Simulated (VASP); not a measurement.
# ZnCu (Pm-3m) in VASP: a series of runs

Aim: see how the results for ZnCu move with the level of theory and the settings. Levels: optB88-vdW, PBE. Tasks: relaxation of cell and atoms, single point.

Everything below comes from runs of VASP 6.6.1. Logs are shortened: lines on timing, memory, paths and dates and some standing lists are left out, and cuts for length are marked.

## 1. The cell of the first run

The structure is cubic, space group Pm-3m (No. 221). Conventional cell: a = 2.974 Å, b = 2.974 Å, c = 2.974 Å, α = 90.00°, β = 90.00°, γ = 90.00°. Zn (site symmetry m-3m) has 8 Cu at 2.58 Å and 6 Zn at 2.97 Å within 3.4 Å. Within 3.4 Å of Cu (site symmetry m-3m) lie 8 Zn at 2.58 Å and 6 Cu at 2.97 Å.

## 2. Relaxation of cell and atoms, optB88-vdW (13.15 Å³/atom)

POSCAR reads:

```
ZnCu
1.0
    2.9741603123      0.0000000000      0.0000000000
    0.0000000000      2.9741603123      0.0000000000
    0.0000000000      0.0000000000      2.9741603123
Zn Cu
1 1
Direct
    0.5000000000      0.5000000000      0.5000000000
    0.0000000000      0.0000000000      0.0000000000
```

INCAR.step1 reads:

```
GGA = BO
LUSE_VDW = T
AGGAC = 0.0
PARAM1 = 0.1833333333
PARAM2 = 0.22
ISMEAR = 0
SIGMA = 0.04
LWAVE = F
LCHARG = F
NSW = 80
PREC = Accurate
LASPH = T
LREAL = F
ALGO = Normal
EDIFF = 1E-7
NELM = 120
GGA_COMPAT = F
IBRION = 2
ISIF = 3
EDIFFG = -0.002
NELMIN = 4
ENCUT = 780
POTIM = 0.5
```

INCAR.step4 reads:

```
GGA = BO
LUSE_VDW = T
AGGAC = 0.0
PARAM1 = 0.1833333333
PARAM2 = 0.22
ISMEAR = 0
SIGMA = 0.04
LWAVE = F
LCHARG = F
PREC = Accurate
LASPH = T
LREAL = F
ALGO = Normal
EDIFF = 1E-7
NELM = 120
GGA_COMPAT = F
ISIF = 2
ENCUT = 780
```

KPOINTS reads:

```
Automatic mesh
0
Gamma
  12 12 12
  0 0 0
```

Potentials or basis: VASP PAW PBE potentials, release 64 (Zn, Cu).

Launch:

```console
$ cat potpaw_PBE.64/Zn/POTCAR potpaw_PBE.64/Cu/POTCAR > POTCAR
$ cp INCAR.step1 INCAR
$ cp POSCAR.step1 POSCAR
$ mpirun -np 1 vasp_std > vasp.out
$ cp CONTCAR POSCAR
$ mpirun -np 1 vasp_std > vasp.out
$ cp CONTCAR POSCAR
$ mpirun -np 1 vasp_std > vasp.out
$ cp CONTCAR POSCAR
$ cp INCAR.step4 INCAR
$ mpirun -np 1 vasp_std > vasp.out
```

OUTCAR:

```text
GGA = BO
   ISMEAR = 0
   PREC = Accurate
   LASPH = T
   LREAL = F
   EDIFF = 1E-7
   NELM = 120
   ISIF = 2
   ENCUT = 780

 ion  position               nearest neighbor table
   1  0.500  0.500  0.500-   2 2.57   2 2.57   2 2.57   2 2.57   2 2.57   2 2.57   2 2.57   2 2.57

   2  0.000  0.000  0.000-   1 2.57   1 2.57   1 2.57   1 2.57   1 2.57   1 2.57   1 2.57   1 2.57

  LATTYP: Found a simple cubic cell.
 ALAT       =     2.9658143239

  Lattice vectors:

 A1 = (   2.9658143239,   0.0000000000,   0.0000000000)
 A2 = (   0.0000000000,   2.9658143239,   0.0000000000)
 A3 = (   0.0000000000,   0.0000000000,   2.9658143239)

Analysis of symmetry for initial positions (statically):
=====================================================================
 Subroutine PRICEL returns:
 Original cell was already a primitive cell.

 Routine SETGRP: Setting up the symmetry group for a
 simple cubic supercell.

 Subroutine GETGRP returns: Found 48 space group operations
 (whereof 48 operations were pure point group operations)
 out of a pool of 48 trial point group operations.

The static configuration has the point symmetry O_h .

Analysis of symmetry for dynamics (positions and initial velocities):
=====================================================================
 Subroutine PRICEL returns:
 Original cell was already a primitive cell.

 Routine SETGRP: Setting up the symmetry group for a
 simple cubic supercell.

 Subroutine GETGRP returns: Found 48 space group operations
 (whereof 48 operations were pure point group operations)
 out of a pool of 48 trial point group operations.

The dynamic configuration has the point symmetry O_h .

 Subroutine INISYM returns: Found 48 space group operations
 (whereof 48 operations are pure point group operations),
 and found     1 'primitive' translations

----------------------------------------------------------------------------------------

                                     Primitive cell

  volume of cell :      26.0875

  direct lattice vectors                    reciprocal lattice vectors
     2.965814324  0.000000000  0.000000000     0.337175524  0.000000000  0.000000000
     0.000000000  2.965814324  0.000000000     0.000000000  0.337175524  0.000000000
     0.000000000  0.000000000  2.965814324     0.000000000  0.000000000  0.337175524

  length of vectors
     2.965814324  2.965814324  2.965814324     0.337175524  0.337175524  0.337175524

  position of ions in fractional coordinates (direct lattice)
     0.500000000  0.500000000  0.500000000
[... 96 lines left out ...]
   EFERMI_NEDOS =   21; number of points for ismear=-14 and -15
   IALGO  =     38    algorithm
   IMIX   =      4    mixing-type and parameters
     AMIX     =   0.40;   BMIX     =  1.00
     AMIX_MAG =   1.60;   BMIX_MAG =  1.00
  volume/ion in A,a.u.               =      13.04        88.02
  Fermi-wavevector in a.u.,A,eV,Ry     =   1.569785  2.966463 33.527812  2.464225
  Thomas-Fermi vector in A             =   2.671616
   LORBIT       =      0    0 simple, 1 ext, 2 COOP (PROOUT), +10 PAW based schemes
   GGA     = BO    functional components
   LHFCALC =     F    Hartree Fock is set to
   AEXX    =    0.0000 exact exchange contribution
   IVDW_NL    =     1    kernel type
   BPARAM     = 6.3000
   IVDW    =     0    specifies the selected vdW correction
   LEPSILON=     F    determine dielectric tensor
   LRPA    =     F    only Hartree local field effects (RPA)

   CSHIFT  =0.1000    complex shift for real part using Kramers Kronig

   OMEGAMAX=  -1.0    maximum frequency
 non-spin polarized calculation
 Gauss-broadening in eV      SIGMA  =   0.04
  energy-cutoff  :      780.00
  volume of cell :       26.09
 maximum number of plane-waves:      1328
 NGX is ok and might be reduce to    28

 number of electron      22.9999995 magnetization

 Free energy of the ion-electron system (eV)
  ---------------------------------------------------
  ext. energy  EPLUGINS =         0.00000000
  ---------------------------------------------------
  free energy    TOTEN  =         1.20107285 eV

  energy without entropy =        1.20173560  energy(sigma->0) =        1.20140422

 E-fermi :   5.1155     XC(G=0): -12.3406

 val. band max:        5.1035122027   @ k =   0.5000   0.3333   0.3333
 cond. band min:       5.2637457662   @ k =   0.3333   0.3333   0.0000
 fundamental gap:      0.1602335635
 Fermi energy:         5.1154920517

 k-point     1 :       0.0000    0.0000    0.0000
  band No.  band energies     occupation
      1      -4.9386      2.00000
      2      -2.7118      2.00000
      3      -2.7118      2.00000
      4      -2.0729      2.00000
      5      -2.0729      2.00000
      6      -2.0729      2.00000
      7       1.6250      2.00000
      8       1.6250      2.00000
      9       2.4372      2.00000
     10       2.4372      2.00000
     11       2.4372      2.00000
     12      11.3324      0.00000
     13      11.3324      0.00000
     14      11.3324      0.00000
[... 401 lines left out ...]
      2      -2.5837      2.00000
      3      -2.2786      2.00000
      4      -2.2309      2.00000
      5      -2.0056      2.00000
      6      -0.0846      2.00000
      7       1.3731      2.00000
      8       2.0048      2.00000
      9       2.1943      2.00000
     10       2.3112      2.00000
     11       2.3278      2.00000
     12       4.1623      2.00000
     13       7.8241      0.00000
     14      10.5069      0.00000
     15      17.2039      0.00000

 [... further k-points ...]

------------------------ aborting loop because EDIFF is reached ----------------------------------------

  FORCE on cell =-STRESS in cart. coord.  units (eV):
  Direction    XX          YY          ZZ          XY          YZ          ZX
  --------------------------------------------------------------------------------------
  -------------------------------------------------------------------------------------
  Total        0.0073874      0.0073874      0.0073874     -0.0000000     -0.0000000      0.0000000
  in kB        0.4537027      0.4537027      0.4537027     -0.0000000     -0.0000000      0.0000000
  external PRESSURE =       0.4537027 kB  Pullay stress =       0.0000000 kB

 VOLUME and BASIS-vectors are now :
 -----------------------------------------------------------------------------
  energy-cutoff  :      780.00
  volume of cell :       26.09
      direct lattice vectors                 reciprocal lattice vectors
     2.965814324  0.000000000  0.000000000     0.337175524  0.000000000  0.000000000
     0.000000000  2.965814324  0.000000000     0.000000000  0.337175524  0.000000000
     0.000000000  0.000000000  2.965814324     0.000000000  0.000000000  0.337175524

 POSITION                                       TOTAL-FORCE (eV/Angst)
 -----------------------------------------------------------------------------------
      1.48291      1.48291      1.48291         0.000000      0.000000      0.000000
      0.00000      0.00000      0.00000         0.000000      0.000000      0.000000
 -----------------------------------------------------------------------------------
    total drift:                                0.000000      0.000000      0.000000

  FREE ENERGIE OF THE ION-ELECTRON SYSTEM (eV)
  ---------------------------------------------------
  free  energy   TOTEN  =         1.2010728483 eV

  energy  without entropy=        1.2017355953  energy(sigma->0) =        1.20140422

Total vdW correction in eV:      4.3944836
```

It took 8.4 min on 1 thread of Intel Xeon 6975P-C (Granite Rapids), shared host; peak memory 0.38 GiB.

What came out:

```
Free energy                           : 1.2011 eV
Relaxed volume                        : 13.04 Å³/atom
Relaxed cell                          : a = 2.966 Å, b = 2.966 Å, c = 2.966 Å, α = 90.00°, β = 90.00°, γ = 90.00°
Space group after relaxing (to 0.1 Å) : Pm-3m (No. 221)
Energy gained by relaxing             : 0.3 meV/atom
Ionic steps                           : 28
Pressure after relaxing               : 0.0 GPa
Band gap on the k mesh                : zero (an odd number of electrons rules out a gap without spin polarisation)
```

The path:
```tsv
step	energy change (eV)	largest force (eV/Å)	pressure (GPa)	volume (Å³)
1	0.0000	0.0000	-0.88	26.31
2	-0.0007	0.0000	0.19	26.03
3	-0.0007	0.0000	0.06	26.07
4	-0.0007	0.0000	-0.02	26.09
5	-0.0007	0.0000	0.04	26.09
6	-0.0007	0.0000	-0.07	26.10
7	-0.0007	0.0000	-0.07	26.09
8	-0.0007	0.0000	-0.03	26.09
9	-0.0007	0.0000	-0.03	26.09
10	-0.0007	0.0000	-0.03	26.09
11	-0.0007	0.0000	-0.03	26.09
12	-0.0007	0.0000	-0.03	26.09
13	-0.0007	0.0000	-0.03	26.09
14	-0.0007	0.0000	-0.03	26.09
15	-0.0007	0.0000	-0.03	26.09
16	-0.0007	0.0000	-0.03	26.09
17	-0.0007	0.0000	-0.03	26.09
18	-0.0007	0.0000	-0.03	26.09
19	-0.0007	0.0000	-0.03	26.09
20	-0.0007	0.0000	-0.03	26.09
21	-0.0007	0.0000	-0.03	26.09
22	-0.0007	0.0000	-0.03	26.09
23	-0.0007	0.0000	-0.03	26.09
24	-0.0007	0.0000	-0.02	26.08
25	-0.0007	0.0000	0.07	26.08
26	-0.0007	0.0000	-0.08	26.10
27	-0.0007	0.0000	-0.05	26.09
28	-0.0007	0.0000	0.00	26.09
```

Final structure:
```
Zn Cu
1.0
     2.96581    0.00000    0.00000
     0.00000    2.96581    0.00000
     0.00000    0.00000    2.96581
Zn Cu
1 1
Direct
  0.50000 0.50000 0.50000
  0.00000 0.00000 0.00000
```

Caveat: the PAW data sets were made with another functional, which shifts forces and pressure a little.

## 3. Single point, PBE

This run uses another cell than the first one, of 12.77 Å³/atom.

INCAR reads:

```
SYSTEM = ZnCu
PREC     = Accurate       ! precision mode
ENCUT    = 600            ! plane-wave cutoff, eV
EDIFF    = 1E-6           ! SCF threshold, eV
ISMEAR   = 1              ! smearing method
SIGMA    = 0.05           ! smearing width, eV
LREAL    = .False.        ! projectors in reciprocal space
LASPH    = .True.         ! aspherical terms in the spheres
NELM     = 120            ! most SCF steps
ALGO     = Normal         ! electronic algorithm
ISIF     = 2              ! what is computed and relaxed
LWAVE    = .False.        ! write WAVECAR
LCHARG   = .True.         ! write CHGCAR
GGA      = PE             ! functional
LELF     = .True.         ! ELF
LVHAR    = .True.       
NBANDS   = 18             ! bands
GGA_COMPAT= .False.
```

KPOINTS reads:

```
Automatic mesh
0
Gamma
  8 8 8
  0 0 0
```

POSCAR reads:

```
ZnCu
1.0
    2.9450000000      0.0000000000      0.0000000000
    0.0000000000      2.9450000000      0.0000000000
    0.0000000000      0.0000000000      2.9450000000
Zn Cu
1 1
Direct
    0.5000000000      0.5000000000      0.5000000000
    0.0000000000      0.0000000000      0.0000000000
```

Potentials or basis: VASP PAW PBE potentials, release 64 (Zn, Cu).

Launch:

```console
$ cat potpaw_PBE.64/Zn/POTCAR potpaw_PBE.64/Cu/POTCAR > POTCAR
$ mpirun -np 1 vasp_std > vasp.out
```

OUTCAR:

```text
SYSTEM = ZnCu
   PREC = Accurate
   ENCUT = 600
   EDIFF = 1E-6
   ISMEAR = 1
   LREAL = .False.
   LASPH = .True.
   NELM = 120
   ISIF = 2
   GGA = PE

 ion  position               nearest neighbor table
   1  0.500  0.500  0.500-   2 2.55   2 2.55   2 2.55   2 2.55   2 2.55   2 2.55   2 2.55   2 2.55

   2  0.000  0.000  0.000-   1 2.55   1 2.55   1 2.55   1 2.55   1 2.55   1 2.55   1 2.55   1 2.55

  LATTYP: Found a simple cubic cell.
 ALAT       =     2.9450000000

  Lattice vectors:

 A1 = (   2.9450000000,   0.0000000000,   0.0000000000)
[... 692 lines left out ...]

  FORCE on cell =-STRESS in cart. coord.  units (eV):
  Direction    XX          YY          ZZ          XY          YZ          ZX
  --------------------------------------------------------------------------------------
  -------------------------------------------------------------------------------------
  Total        0.5064658      0.5064658      0.5064658      0.0000000     -0.0000000      0.0000000
  in kB       31.7690942     31.7690942     31.7690942      0.0000000     -0.0000000      0.0000000
  external PRESSURE =      31.7690942 kB  Pullay stress =       0.0000000 kB

 VOLUME and BASIS-vectors are now :
 -----------------------------------------------------------------------------
  energy-cutoff  :      600.00
  volume of cell :       25.54
      direct lattice vectors                 reciprocal lattice vectors
     2.945000000  0.000000000  0.000000000     0.339558574  0.000000000  0.000000000
     0.000000000  2.945000000  0.000000000     0.000000000  0.339558574  0.000000000
     0.000000000  0.000000000  2.945000000     0.000000000  0.000000000  0.339558574

 POSITION                                       TOTAL-FORCE (eV/Angst)
 -----------------------------------------------------------------------------------
      1.47250      1.47250      1.47250         0.000000      0.000000      0.000000
      0.00000      0.00000      0.00000         0.000000      0.000000      0.000000
 -----------------------------------------------------------------------------------
    total drift:                                0.000000      0.000000     -0.000000

  FREE ENERGIE OF THE ION-ELECTRON SYSTEM (eV)
  ---------------------------------------------------
  free  energy   TOTEN  =        -5.0176468250 eV

  energy  without entropy=       -5.0177625733  energy(sigma->0) =       -5.01768541
```

OSZICAR:

```text
N       E                     dE             d eps       ncg     rms          rms(c)
DAV:   1     0.123163344182E+03    0.12316E+03   -0.12279E+04  1324   0.235E+03
DAV:   2    -0.913357631463E+00   -0.12408E+03   -0.11888E+03  1262   0.320E+02
DAV:   3    -0.604603485081E+01   -0.51327E+01   -0.51002E+01  1414   0.808E+01
DAV:   4    -0.608870551302E+01   -0.42671E-01   -0.42654E-01  1462   0.666E+00
DAV:   5    -0.608931569139E+01   -0.61018E-03   -0.61016E-03  1398   0.804E-01    0.953E+00
DAV:   6    -0.597057321210E+01    0.11874E+00   -0.14493E+01  1342   0.918E+01    0.606E+00
DAV:   7    -0.502749719042E+01    0.94308E+00   -0.31696E+00  1352   0.873E+01    0.225E+00
DAV:   8    -0.502628369873E+01    0.12135E-02   -0.13935E-01  1718   0.502E+00    0.123E+00
DAV:   9    -0.501768488578E+01    0.85988E-02   -0.11200E-02  1440   0.237E+00    0.679E-02
DAV:  10    -0.501766053435E+01    0.24351E-04   -0.85518E-04  1920   0.638E-01    0.505E-02
DAV:  11    -0.501764853703E+01    0.11997E-04   -0.11802E-04  1528   0.307E-01    0.889E-03
DAV:  12    -0.501764705803E+01    0.14790E-05   -0.84522E-06  1490   0.615E-02    0.835E-04
DAV:  13    -0.501764682498E+01    0.23305E-06   -0.23702E-07   688   0.646E-03
   1 F= -.50176468E+01 E0= -.50176854E+01  d E =0.115748E-03
```

It took 12 s on 1 thread of AMD EPYC 7R13 (Zen 3), shared host; peak memory 0.12 GiB.

Results:

```
Free energy            : -5.0176 eV
Pressure               : 3.2 GPa
Band gap on the k mesh : zero (an odd number of electrons rules out a gap without spin polarisation)
```

Caveat: the cell stands under pressure.

The gap in the log of VASP goes by the Fermi energy; the results here count the filled bands.